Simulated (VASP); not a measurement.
## Nb2WSe6: single point with PBE

System: Nb2WSe6, a slab with vacuum.

```
CELL_PARAMETERS angstrom
3.39637 0.00000 0.00000
-1.69819 2.94135 0.00000
0.00000 0.00000 31.89674
ATOMIC_POSITIONS crystal
Se 0.66667 0.33333 0.23513
Se 0.66667 0.33333 0.34286
Se 0.00000 0.00000 0.44816
Se 0.00000 0.00000 0.55184
Se 0.66667 0.33333 0.65714
Se 0.66667 0.33333 0.76487
Nb 0.00000 0.00000 0.28900
Nb 0.00000 0.00000 0.71100
W 0.66667 0.33333 0.50000
```

```json
{
 "Program": "VASP 6.6.1",
 "Task": "single point",
 "Functional": "PBE",
 "Potentials or basis": "VASP PAW PBE potentials, release 64 (Se, Nb_sv, W_sv)",
 "Cutoff": "400 eV",
 "k mesh": "7 × 7 × 1",
 "Occupations": "gaussian, width 0.1 eV",
 "Spin": "no spin polarisation",
 "Dipole correction": "no",
 "Further INCAR settings": "ALGO = Normal; EDIFF = 1e-06; NBANDS = 48; NELMDL = -8"
}
```

The largest force is 0.238 eV/Å and the band gap on the k mesh is zero (bands 38 and 39 overlap by 0.86 eV).

Forces on the atoms (eV/Å):
```
Se   0.000  0.000  0.118
Se   0.000  0.000 -0.238
Se   0.000  0.000  0.042
Se   0.000  0.000 -0.042
Se   0.000  0.000  0.238
Se   0.000  0.000 -0.118
Nb   0.000  0.000  0.073
Nb   0.000  0.000 -0.073
W    0.000  0.000  0.000
```

Levels at points of the mesh, in eV from the Fermi level:
```csv
k point,band 34,band 35,band 36,band 37,band 38,band 39,band 40,band 41,band 42,band 43
"(0.00, 0.00, 0.00)",-0.59,-0.59,-0.59,-0.08,0.56,0.60,2.66,2.66,2.87,2.87
```

Run time: 3.2 min on 1 thread of Intel Xeon 8481C, on a shared host, peak memory 0.39 GiB.

Caveat: there is no dipole correction, which matters where the two faces differ; spin-orbit coupling is left out, which moves the levels of the heavy elements.
